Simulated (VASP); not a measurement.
Write the native input for VASP 6.6.1 that does the following.

| Item | Value |
| --- | --- |
| Task | single point |
| Functional | PBEsol |
| Potentials or basis | VASP PAW PBE potentials, release 64 (Mo_sv, S) |
| Cutoff | 500 eV |
| k mesh | 10 × 10 × 5 |
| Occupations | methfessel-paxton, width 0.1 eV |
| Spin | no spin polarisation |
| Dipole correction | no |
| Further INCAR settings | ALGO = Normal; EDIFF = 1e-06; NBANDS = 20 |

The structure of MoS2 lies in POSCAR:

```
MoS2
1.0
    3.2594221773      0.0000000000      0.0000000000
   -1.6297105837      2.8227417207      0.0000000000
    0.0000000000      0.0000000000      6.3749767976
Mo S
1 2
Direct
    0.0000000000      0.0000000000      0.5000000000
    0.3333333333      0.6666666667      0.2553190000
    0.6666666667      0.3333333333      0.7446810000
```

These files were run (other wordings do the same):

INCAR

```
SYSTEM = MoS2
PREC     = Accurate       ! precision mode
ENCUT    = 500            ! plane-wave cutoff, eV
EDIFF    = 1E-6           ! SCF threshold, eV
ISMEAR   = 1              ! smearing method
SIGMA    = 0.1            ! smearing width, eV
LREAL    = .False.        ! projectors in reciprocal space
LASPH    = .True.         ! aspherical terms in the spheres
NELM     = 120            ! most SCF steps
ALGO     = Normal         ! electronic algorithm
ISIF     = 2              ! what is computed and relaxed
LWAVE    = .False.        ! write WAVECAR
LCHARG   = .True.         ! write CHGCAR
GGA      = PS             ! functional
LELF     = .True.         ! ELF
LVHAR    = .True.       
NBANDS   = 20             ! bands
GGA_COMPAT= .False.
```

KPOINTS

```
regular mesh
0
Gamma
  10 10 5
  0 0 0
```

Potentials or basis: VASP PAW PBE potentials, release 64 (Mo_sv, S).

Command:

```console
$ cat potpaw_PBE.64/Mo_sv/POTCAR potpaw_PBE.64/S/POTCAR > POTCAR
$ mpirun -np 1 vasp_std > vasp.out
```

Results of the run:

```yaml
Pressure: -6.9 GPa
Largest_force: 0.426 eV/Å
Band_gap_on_the_k_mesh: zero (bands 13 and 14 overlap by 0.77 eV)
```

Caveat: the cell stands under tension; the PAW data sets were made with another functional, which shifts forces and pressure a little; this functional lacks dispersion, which binds layers or chains, so the pressure and a relaxed spacing across them are unreliable.

It took 46 s on 1 thread of Intel Xeon 8481C, on a shared host, peak memory 0.21 GiB.
